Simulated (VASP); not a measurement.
A run of VASP 6.6.1 is set up as follows.

File INCAR:

```
PREC     = Accurate       # precision mode
ENCUT    = 500            # plane-wave cutoff, eV
EDIFF    = 1E-6           # SCF threshold, eV
ISMEAR   = 0              # smearing method
SIGMA    = 0.2            # smearing width, eV
LREAL    = False          # projectors in reciprocal space
LASPH    = True           # aspherical terms in the spheres
NELM     = 120            # most SCF steps
ALGO     = Normal         # electronic algorithm
ISIF     = 2              # what is computed and relaxed
LWAVE    = False          # write WAVECAR
LCHARG   = False          # write CHGCAR
GGA      = PE             # functional
NBANDS   = 42             # bands
GGA_COMPAT= False
```

The input KPOINTS:

```
regular mesh
0
Gamma
  3 3 5
```

File POSCAR:

```
TiMo4
1.0
    3.4275193688     -4.4375626908      0.0000000000
    3.4275193688      4.4375626908      0.0000000000
    0.0000000000      0.0000000000      2.8569878958
Ti Mo
1 4
Direct
    0.5000000000      0.5000000000      0.5000000000
    0.7654202998      0.2345797002      0.5000000000
    0.1734358979      0.1734358979      0.0000000000
    0.8265641021      0.8265641021      0.0000000000
    0.2345797002      0.7654202998      0.5000000000
```

Potentials or basis: VASP PAW PBE potentials, release 64 (Ti_sv, Mo_sv).

Launch:

```console
$ cat potpaw_PBE.64/Ti_sv/POTCAR potpaw_PBE.64/Mo_sv/POTCAR > POTCAR
$ mpirun -np 1 vasp_std > vasp.out
```

Predict the largest force.

0.048 eV/Å.

Predict the band gap on the k mesh.

zero (bands 34 and 35 overlap by 0.71 eV).

Estimate the pressure.

0.5 GPa.

Forces in eV/Å, atoms in the order of the input:
```
Ti   0.000  0.000  0.000
Mo   0.000 -0.004  0.000
Mo   0.048  0.000  0.000
Mo  -0.048  0.000  0.000
Mo   0.000  0.004  0.000
```

Caveat: the k points lie up to 0.44 Å⁻¹ apart, too coarse for converged energies and pressures of a metal.

Timing: the PBE single point behind this (5 atoms in its input) took 1.9 min of wall time on one MPI rank of Intel Xeon (Emerald Rapids). The host was shared with other jobs, which can slow a run.
